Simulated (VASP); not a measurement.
# TmI4 (P-43m) in VASP: a series of runs

TmI4 is run at these levels: PBE; tasks: relaxation of cell and atoms.

Program: VASP 6.6.1. These are calculated values, not measurements. Logs are shortened: lines on timing, memory, paths and dates and some standing lists are left out, and cuts for length are marked.

## 1. The cell of the first run

The structure is cubic, space group P-43m (No. 215). Conventional cell: a = 6.339 Å, b = 6.339 Å, c = 6.339 Å, α = 90.00°, β = 90.00°, γ = 90.00°. Within 3.8 Å of Tm (site symmetry -43m) lie 4 I at 2.85 Å. I (site symmetry 3m) has 1 Tm at 2.85 Å within 3.8 Å.

The cell was built from a structure type or drawn by symmetry, and may not be a known phase.

## 2. Relaxation of cell and atoms, PBE

The input, INCAR:

```
SYSTEM = TmI4
  PREC = Accurate
  ENCUT = 500
  EDIFF = 1E-7
  ISMEAR = 0
  SIGMA = 0.1
  LREAL = .FALSE.
  LASPH = .TRUE.
  NELM = 200
  ALGO = Normal
  ISIF = 3
  LWAVE = .FALSE.
  LCHARG = .FALSE.
  GGA = PE
  IBRION = 2
  NSW = 100
  EDIFFG = -0.01
  GGA_COMPAT = .FALSE.
  NELMIN = 4
  LMAXMIX = 6
```

The input, KPOINTS:

```
regular mesh
0
G
  6 6 6
  0 0 0
```

The input, POSCAR:

```
TmI4
1.0
    6.3389504269      0.0000000000      0.0000000000
    0.0000000000      6.3389504269      0.0000000000
    0.0000000000      0.0000000000      6.3389504269
Tm I
1 4
Direct
    0.0000000000      0.0000000000      0.0000000000
    0.2599802885      0.2599802885      0.2599802885
    0.7400197115      0.7400197115      0.2599802885
    0.2599802885      0.7400197115      0.7400197115
    0.7400197115      0.2599802885      0.7400197115
```

Potentials or basis: VASP PAW PBE potentials, release 64 (Tm_3, I), 4f in core.

The run is started by

```sh
> cat potpaw_PBE.64/Tm_3/POTCAR potpaw_PBE.64/I/POTCAR > POTCAR
> mpirun -np 1 vasp_std > vasp.out
```

OUTCAR:

```text
SYSTEM = TmI4
   PREC = Accurate
   ENCUT = 500
   EDIFF = 1E-7
   ISMEAR = 0
   LREAL = .FALSE.
   LASPH = .TRUE.
   NELM = 200
   ISIF = 3
   GGA = PE
   IBRION = 2
   NSW = 100
   EDIFFG = -0.01
   NELMIN = 4

 ion  position               nearest neighbor table
   1  0.000  0.000  0.000-   2 2.85   3 2.85   4 2.85   5 2.85
   2  0.260  0.260  0.260-   1 2.85
   3  0.740  0.740  0.260-   1 2.85
   4  0.260  0.740  0.740-   1 2.85
   5  0.740  0.260  0.740-   1 2.85

  LATTYP: Found a simple cubic cell.
 ALAT       =     6.3389504269

  Lattice vectors:

 A1 = (   6.3389504269,   0.0000000000,   0.0000000000)
 A2 = (   0.0000000000,   6.3389504269,   0.0000000000)
 A3 = (   0.0000000000,   0.0000000000,   6.3389504269)

Analysis of symmetry for initial positions (statically):
=====================================================================
 Subroutine PRICEL returns:
 Original cell was already a primitive cell.

 Routine SETGRP: Setting up the symmetry group for a
 simple cubic supercell.

 Subroutine GETGRP returns: Found 24 space group operations
 (whereof 24 operations were pure point group operations)
 out of a pool of 48 trial point group operations.

The static configuration has the point symmetry T_d .

Analysis of symmetry for dynamics (positions and initial velocities):
=====================================================================
 Subroutine PRICEL returns:
 Original cell was already a primitive cell.

 Routine SETGRP: Setting up the symmetry group for a
 simple cubic supercell.

 Subroutine GETGRP returns: Found 24 space group operations
 (whereof 24 operations were pure point group operations)
 out of a pool of 48 trial point group operations.

The dynamic configuration has the point symmetry T_d .

 Subroutine INISYM returns: Found 24 space group operations
 (whereof 24 operations are pure point group operations),
 and found     1 'primitive' translations

----------------------------------------------------------------------------------------

                                     Primitive cell

  volume of cell :     254.7136

  direct lattice vectors                    reciprocal lattice vectors
     6.338950427  0.000000000  0.000000000     0.157754823  0.000000000  0.000000000
     0.000000000  6.338950427  0.000000000     0.000000000  0.157754823  0.000000000
     0.000000000  0.000000000  6.338950427     0.000000000  0.000000000  0.157754823

  length of vectors
     6.338950427  6.338950427  6.338950427     0.157754823  0.157754823  0.157754823

  position of ions in fractional coordinates (direct lattice)
     0.000000000  0.000000000  0.000000000
     0.259980289  0.259980289  0.259980289
     0.740019711  0.740019711  0.259980289
     0.259980289  0.740019711  0.740019711
     0.740019711  0.259980289  0.740019711

  ion indices of the primitive-cell ions
   primitive index   ion index
                 1           1
                 2           2
                 3           3
                 4           4
                 5           5

----------------------------------------------------------------------------------------

 KPOINTS: regular mesh

Automatic generation of k-mesh.
 Grid dimensions read from file:
 generate k-points for:    6    6    6

 Generating k-lattice:

  Cartesian coordinates                     Fractional coordinates (reciprocal lattice)
     0.026292470  0.000000000  0.000000000     0.166666667  0.000000000  0.000000000
     0.000000000  0.026292470  0.000000000     0.000000000  0.166666667  0.000000000
     0.000000000  0.000000000  0.026292470     0.000000000  0.000000000  0.166666667

  Length of vectors
     0.026292470  0.026292470  0.026292470

  Shift w.r.t. Gamma in fractional coordinates (k-lattice)
     0.000000000  0.000000000  0.000000000

 Subroutine IBZKPT returns following result:
 ===========================================

 Found     20 irreducible k-points:

 Following reciprocal coordinates:
            Coordinates               Weight
  0.000000  0.000000  0.000000      1.000000
  0.166667  0.000000  0.000000      6.000000
  0.333333  0.000000  0.000000      6.000000
  0.500000  0.000000  0.000000      3.000000
  0.166667  0.166667  0.000000     12.000000
  0.333333  0.166667  0.000000     24.000000
[... 12 lines left out ...]
  0.500000  0.500000  0.333333      6.000000
  0.500000  0.500000  0.500000      1.000000
   k-points           NKPTS =     20   k-points in BZ     NKDIM =     20   number of bands    NBANDS=     22
   number of dos      NEDOS =    301   number of ions     NIONS =      5
   total plane-waves  NPLWV = 110592
   dimension x,y,z NGX =    48 NGY =   48 NGZ =   48
   dimension x,y,z NGXF=    96 NGYF=   96 NGZF=   96
   ions per type =               1   4
   NGX,Y,Z   is equivalent  to a cutoff of  12.59, 12.59, 12.59 a.u.
   NGXF,Y,Z  is equivalent  to a cutoff of  25.18, 25.18, 25.18 a.u.
 SYSTEM =  TmI4
   PREC   = accura    normal or accurate (medium, high low for compatibility)
   ISTART =      0    job   : 0-new  1-cont  2-samecut
   ICHARG =      2    charge: 1-file 2-atom 10-const
   ISPIN  =      1    spin polarized calculation?
   LNONCOLLINEAR =      F non collinear calculations
   LSORBIT =      F    spin-orbit coupling
   LASPH  =      T    aspherical Exc in radial PAW
   ENCUT  =  500.0 eV  36.75 Ry    6.06 a.u.  11.56 11.56 11.56*2*pi/ulx,y,z
   NELM   =    200;   NELMIN=  4; NELMDL= -5     # of ELM steps
   EDIFF  = 0.1E-06   stopping-criterion for ELM
   LREAL  =      F    real-space projection
   EDIFFG = -.1E-01   stopping-criterion for IOM
   NSW    =    100    number of steps for IOM
   IBRION =      2    ionic relax: 0-MD 1-quasi-New 2-CG
   NFREE  =      1    steps in history (QN), initial steepest desc. (CG)
   ISIF   =      3    stress and relaxation
   ISYM   =      2    0-nonsym 1-usesym 2-fastsym
   POTIM  = 0.5000    time-step for ionic-motion
   TEBEG  =    0.0;   TEEND  =   0.0 temperature during run
   PSTRESS=    0.0 pullay stress
   NELECT =      37.0000    total number of electrons
   NUPDOWN=      -1.0000    fix difference up-down
   EMIN   =  10.00;   EMAX   =-10.00  energy-range for DOS
   EFERMI =   0.00;   METHOD = LEGACY
   ISMEAR =     0;   SIGMA  =   0.10  broadening in eV -4-tet -1-fermi 0-gaus
   EFERMI_NEDOS =   21; number of points for ismear=-14 and -15
   IALGO  =     38    algorithm
   IMIX   =      4    mixing-type and parameters
     AMIX     =   0.40;   BMIX     =  1.00
     AMIX_MAG =   1.60;   BMIX_MAG =  1.00
  volume/ion in A,a.u.               =      50.94       343.78
  Fermi-wavevector in a.u.,A,eV,Ry     =   0.860580  1.626261 10.076453  0.740598
  Thomas-Fermi vector in A             =   1.978106
   LORBIT       =      0    0 simple, 1 ext, 2 COOP (PROOUT), +10 PAW based schemes
   GGA     = PE    functional components
   LHFCALC =     F    Hartree Fock is set to
   AEXX    =    0.0000 exact exchange contribution
   IVDW    =     0    specifies the selected vdW correction
   LEPSILON=     F    determine dielectric tensor
   LRPA    =     F    only Hartree local field effects (RPA)
 conjugate gradient relaxation of ions
 non-spin polarized calculation
 Gauss-broadening in eV      SIGMA  =   0.10
  energy-cutoff  :      500.00
  volume of cell :      254.71
 maximum number of plane-waves:      6499
 NGX is ok and might be reduce to    48
   NGX = 23   NGY = 23   NGZ = 23

--------------------------------------- Ionic step        1  -------------------------------------------

 number of electron      36.9999996 magnetization

 Free energy of the ion-electron system (eV)
  ---------------------------------------------------
  ext. energy  EPLUGINS =         0.00000000
  ---------------------------------------------------
  free energy    TOTEN  =       -14.59789973 eV

  energy without entropy =      -14.52480234  energy(sigma->0) =      -14.56135103

------------------------ aborting loop because EDIFF is reached ----------------------------------------

  FORCE on cell =-STRESS in cart. coord.  units (eV):
  Direction    XX          YY          ZZ          XY          YZ          ZX
  --------------------------------------------------------------------------------------
  -------------------------------------------------------------------------------------
  Total        0.0572583      0.0572583      0.0572583     -0.0000000      0.0000000     -0.0000000
  in kB        0.3601611      0.3601611      0.3601611     -0.0000000      0.0000000     -0.0000000
  external PRESSURE =       0.3601611 kB  Pullay stress =       0.0000000 kB
[... 98 lines left out ...]
  FREE ENERGIE OF THE ION-ELECTRON SYSTEM (eV)
  ---------------------------------------------------
  free  energy   TOTEN  =       -14.6028715772 eV

  energy  without entropy=      -14.5309991569  energy(sigma->0) =      -14.56693537

[... ionic steps 4 to 11 ...]

--------------------------------------- Ionic step       12  -------------------------------------------

 number of electron      37.0000006 magnetization

------------------------ aborting loop because EDIFF is reached ----------------------------------------

  FORCE on cell =-STRESS in cart. coord.  units (eV):
  Direction    XX          YY          ZZ          XY          YZ          ZX
  --------------------------------------------------------------------------------------
  -------------------------------------------------------------------------------------
  Total       -0.0496194     -0.0496194     -0.0496194     -0.0000000     -0.0000000     -0.0000000
  in kB       -0.2884468     -0.2884468     -0.2884468     -0.0000000     -0.0000000     -0.0000000
  external PRESSURE =      -0.2884468 kB  Pullay stress =       0.0000000 kB
[... 63 lines left out ...]
  energy  without entropy=      -14.5451166838  energy(sigma->0) =      -14.57995757

--------------------------------------- Ionic step       14  -------------------------------------------

 number of electron      37.0000006 magnetization

 Free energy of the ion-electron system (eV)
  ---------------------------------------------------
  ext. energy  EPLUGINS =         0.00000000
  ---------------------------------------------------
  free energy    TOTEN  =       -14.61485074 eV

  energy without entropy =      -14.54527602  energy(sigma->0) =      -14.58006338

 E-fermi :  -0.6055     XC(G=0):  -6.8522

 val. band max:       -0.6130265675   @ k =   0.3333   0.3333   0.0000
 cond. band min:      -0.5921960469   @ k =   0.5000   0.3333   0.1667
 fundamental gap:      0.0208305206
 Fermi energy:        -0.6055014958

 k-point     1 :       0.0000    0.0000    0.0000
  band No.  band energies     occupation
      1     -25.0652      2.00000
      2     -25.0652      2.00000
      3     -25.0652      2.00000
      4     -11.6354      2.00000
      5     -11.2710      2.00000
      6     -11.2710      2.00000
[... 521 lines left out ...]
  FREE ENERGIE OF THE ION-ELECTRON SYSTEM (eV)
  ---------------------------------------------------
  free  energy   TOTEN  =       -14.6148507362 eV

  energy  without entropy=      -14.5452760225  energy(sigma->0) =      -14.58006338

 reached required accuracy - stopping structural energy minimisation
```

It took 13 min on 1 thread of Intel Xeon Platinum 8375C at 2.90GHz (Ice Lake), shared host; peak memory 0.4 GiB.

Results:

```yaml
Free_energy: -14.6149 eV
Relaxed_volume: 55.09 Å³/atom
Relaxed_cell: a = 6.506 Å, b = 6.506 Å, c = 6.506 Å, α = 90.00°, β = 90.00°, γ = 90.00°
Space_group_after_relaxing_to_0.1_Å: P-43m (No. 215)
Energy_gained_by_relaxing: 3.4 meV/atom
Ionic_steps: 14
Pressure_after_relaxing: 0.0 GPa
Largest_force_after_relaxing: 0.007 eV/Å
Band_gap_on_the_k_mesh: zero (an odd number of electrons rules out a gap without spin polarisation)
```

Forces in eV/Å, atoms in the order of the input:
```
Tm   0.000  0.000  0.000
I   -0.004 -0.004 -0.004
I    0.004  0.004 -0.004
I   -0.004  0.004  0.004
I    0.004 -0.004  0.004
```

Step by step:
```
step  energy change (eV)  largest force (eV/Å)  pressure (GPa)  volume (Å³)
   1              0.0000                0.0944            0.04       254.71
   2             -0.0017                0.0727            0.08       255.14
   3             -0.0050                0.0055            0.21       256.41
   4             -0.0035                0.1350            0.48       258.96
   5             -0.0057                0.0445            0.31       257.32
   6             -0.0064                0.0427            0.30       257.85
   7             -0.0084                0.0371            0.26       259.44
   8             -0.0116                0.0267            0.19       262.63
   9             -0.0157                0.0041            0.07       269.10
  10             -0.0158                0.0382           -0.12       282.36
  11             -0.0169                0.0167           -0.03       276.00
  12             -0.0169                0.0152           -0.03       275.61
  13             -0.0169                0.0140           -0.02       275.24
  14             -0.0170                0.0066           -0.01       275.44
```

Final structure:
```
Tm I
1.0
     6.50646    0.00000    0.00000
     0.00000    6.50646    0.00000
     0.00000    0.00000    6.50646
Tm I
1 4
Direct
  0.00000 0.00000 0.00000
  0.25244 0.25244 0.25244
  0.74755 0.74755 0.25244
  0.25244 0.74755 0.74755
  0.74755 0.25244 0.74755
```

Caveat: spin-orbit coupling is left out, which moves the levels of the heavy elements; the 4f electrons are frozen in the core, so they carry no moment and show no levels; an odd number of electrons without spin polarisation forces a metal; a magnetic or distorted state may lie lower; the run has no spin polarisation. Spin polarisation is off, so any magnetic state and its effect on volume and gap are missing.

## 3. Relaxation of cell and atoms, PBE

This run uses another cell than the first one, of 54.30 Å³/atom.

The input, INCAR:

```
SYSTEM = TmI4
PREC     = Accurate       ! precision mode
ENCUT    = 500            ! plane-wave cutoff, eV
EDIFF    = 1E-7           ! SCF threshold, eV
ISMEAR   = 0              ! smearing method
SIGMA    = 0.1            ! smearing width, eV
LREAL    = .False.        ! projectors in reciprocal space
LASPH    = .True.         ! aspherical terms in the spheres
NELM     = 200            ! most SCF steps
ALGO     = Normal         ! electronic algorithm
ISIF     = 3              ! what is computed and relaxed
LWAVE    = .False.        ! write WAVECAR
LCHARG   = .False.        ! write CHGCAR
GGA      = PE             ! functional
IBRION   = 2              ! ionic algorithm
NSW      = 100            ! ionic steps
EDIFFG   = -0.01          ! ionic threshold
GGA_COMPAT= .False.      
NELMIN   = 4            
LMAXMIX  = 6              ! l up to which the mixer works
```

The input, KPOINTS:

```
regular mesh
0
Gamma
  6 6 6
  0 0 0
```

The input, POSCAR:

```
TmI4
1.0
    6.4754359813      0.0000000000      0.0000000000
    0.0000000000      6.4754359813      0.0000000000
    0.0000000000      0.0000000000      6.4754359813
Tm I
1 4
Direct
    0.0000000000      0.0000000000      0.0000000000
    0.2531422974      0.2531422974      0.2531422974
    0.7468577026      0.7468577026      0.2531422974
    0.2531422974      0.7468577026      0.7468577026
    0.7468577026      0.2531422974      0.7468577026
```

Potentials or basis: VASP PAW PBE potentials, release 64 (Tm_3, I), 4f in core.

The run is started by

```sh
> cat potpaw_PBE.64/Tm_3/POTCAR potpaw_PBE.64/I/POTCAR > POTCAR
> mpirun -np 1 vasp_std > vasp.out
```

Run time: 3.6 min. Hardware: 1 thread of Intel Xeon Platinum 8375C at 2.90GHz (Ice Lake), shared host; peak memory 0.39 GiB.

The run converged. Its results:

- Free energy: -14.6148 eV
- Relaxed volume: 54.56 Å³/atom
- Relaxed cell: a = 6.486 Å, b = 6.486 Å, c = 6.486 Å, α = 90.00°, β = 90.00°, γ = 90.00°
- Space group after relaxing (to 0.1 Å): P-43m (No. 215)
- Energy gained by relaxing: 0.1 meV/atom
- Ionic steps: 3
- Pressure after relaxing: 0.0 GPa
- Largest force after relaxing: 0.009 eV/Å
- Band gap on the k mesh: zero (an odd number of electrons rules out a gap without spin polarisation)

Forces on the atoms (eV/Å):
```
Tm   0.000  0.000  0.000
I   -0.005 -0.005 -0.005
I    0.005  0.005 -0.005
I   -0.005  0.005  0.005
I    0.005 -0.005  0.005
```

Step by step:
```tsv
step	energy change (eV)	largest force (eV/Å)	pressure (GPa)	volume (Å³)
1	0.0000	0.0336	0.11	271.52
2	-0.0005	0.0157	-0.01	273.01
3	-0.0005	0.0093	0.01	272.81
```

Final structure:
```cif
data_structure
_symmetry_space_group_name_H-M 'P 1'
_symmetry_Int_Tables_number 1
_cell_length_a 6.4857
_cell_length_b 6.4857
_cell_length_c 6.4857
_cell_angle_alpha 90.000
_cell_angle_beta 90.000
_cell_angle_gamma 90.000
_cell_volume 272.81
loop_
_atom_site_label
_atom_site_type_symbol
_atom_site_fract_x
_atom_site_fract_y
_atom_site_fract_z
_atom_site_occupancy
Tm1 Tm 0.00000 0.00000 0.00000 1
I1 I 0.25327 0.25327 0.25327 1
I2 I 0.74673 0.74673 0.25327 1
I3 I 0.25327 0.74673 0.74673 1
I4 I 0.74673 0.25327 0.74673 1
```

Levels at points of the mesh, in eV from the Fermi level:
```csv
k point,band 15,band 16,band 17,band 18,band 19,band 20,band 21,band 22
"(0.00, 0.00, 0.00)",-0.32,-0.32,-0.08,-0.08,-0.08,4.10,4.10,4.33
"(0.50, 0.00, 0.00)",-0.83,-0.36,-0.36,-0.08,-0.08,4.05,4.45,4.51
"(0.50, 0.50, 0.00)",-0.76,-0.29,-0.29,-0.26,0.06,4.25,4.38,4.44
"(0.50, 0.50, 0.50)",-0.25,-0.25,0.07,0.07,0.07,4.26,4.26,4.97
```

Caveat: spin-orbit coupling is left out, which moves the levels of the heavy elements; the 4f electrons are frozen in the core, so they carry no moment and show no levels; an odd number of electrons without spin polarisation forces a metal; a magnetic or distorted state may lie lower; the run has no spin polarisation. Spin polarisation is off, so any magnetic state and its effect on volume and gap are missing.
